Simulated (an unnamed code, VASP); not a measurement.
# Ti3Al5 in VASP and in the unnamed code

File INCAR:

```
SYSTEM = Ti3Al5
ALGO = Normal
EDIFF = 1E-6
ENCUT = 500
GGA = PS
GGA_COMPAT = .FALSE.
ISIF = 2
ISMEAR = 0
LASPH = .TRUE.
LCHARG = .FALSE.
LREAL = .FALSE.
LWAVE = .FALSE.
NBANDS = 36
NELM = 120
PREC = Accurate
SIGMA = 0.15
```

KPOINTS

```
k-points
0
G
  10 10 6
  0 0 0
```

File POSCAR:

```
Ti3Al5
1.0
    3.8854354518      0.0000000000      0.0000000000
    0.0000000000      4.0017892621      0.0000000000
    0.0000000000      0.0000000000      8.0524372240
Ti Al
3 5
Direct
    0.0000000000      0.5000000000      0.2646132917
    0.0000000000      0.5000000000      0.7353867083
    0.5000000000      0.5000000000      0.0000000000
   -0.0074296726     -0.0072136516     -0.0035849411
   -0.0074296726     -0.0072136516      0.4964150589
    0.4925703274      0.4927863484      0.4964150589
    0.4925703274     -0.0072136516      0.2381177986
    0.4925703274     -0.0072136516      0.7547123192
```

Input for the unnamed code:

```yaml
crystal:
  lattice:
    - [3.8854354518, 0.0, 0.0]
    - [0.0, 4.0017892621, 0.0]
    - [0.0, 0.0, 8.052437224]
  atoms:
    - { symbol: Ti, position: [0.0, 0.5, 0.2646132917] }
    - { symbol: Ti, position: [0.0, 0.5, 0.7353867083] }
    - { symbol: Ti, position: [0.5, 0.5, 0.0] }
    - { symbol: Al, position: [-0.0074296726, -0.0072136516, -0.0035849411] }
    - { symbol: Al, position: [-0.0074296726, -0.0072136516, 0.4964150589] }
    - { symbol: Al, position: [0.4925703274, 0.4927863484, 0.4964150589] }
    - { symbol: Al, position: [0.4925703274, -0.0072136516, 0.2381177986] }
    - { symbol: Al, position: [0.4925703274, -0.0072136516, 0.7547123192] }
basis:
  ecutwfc: 420
kpoints:
  mp_grid: { grid: [10, 10, 6] }
hamiltonian:
  xc: pbesol
scf:
  occupations: { method: gaussian, width: 0.15 }
output:
  forces: true
  stress: true
  eigenvalues: true
```

Change from the starting cell: all Al atoms moved -0.050 Å, as atom 4 along Cartesian [1 1 1].

Alike in both runs: task single point; functional PBEsol; k mesh 10 × 10 × 6; occupations gaussian, width 0.15 eV; no spin polarisation.

```csv
,VASP,unnamed code
version,VASP 6.6.1,unnamed code
potentials or method,"VASP PAW PBE potentials, release 64 (Ti_sv, Al), cutoff 500 eV","scalar-relativistic, plane waves, PAW"
valence electrons in the cell,51,51
```

```tsv
	VASP	unnamed code	unnamed code less VASP
gap on the k mesh at the Fermi level (eV)	none	none	-
pressure (GPa)	0.1	0.1	-0.06
traceless stress, the component that is largest in VASP (GPa)	0.06	0.06	0.000
rms of the force components (eV/Å)	0.166	0.166	-0.0004
```

VASP's potentials were made for PBE, not for PBEsol. Atom by atom the forces differ by 0.002 eV/Å (rms over components). A gap of «none» marks a metal or a gap that the smearing closes. With one functional, cell and mesh, what is left measures potentials, basis and numerics.

Cost of the runs:

- unnamed code: 60 s of wall time on 2 threads of an Arm Neoverse V2, started by `dft run input.yaml --threads 2 --pin off --max-ram 5120MiB --backend cpu --events-out ev --progress --plain --runs-dir out`.

Each run was timed once on a shared host, so it is rough. A run may also have computed things that aren't shown. The unnamed code was a development build.
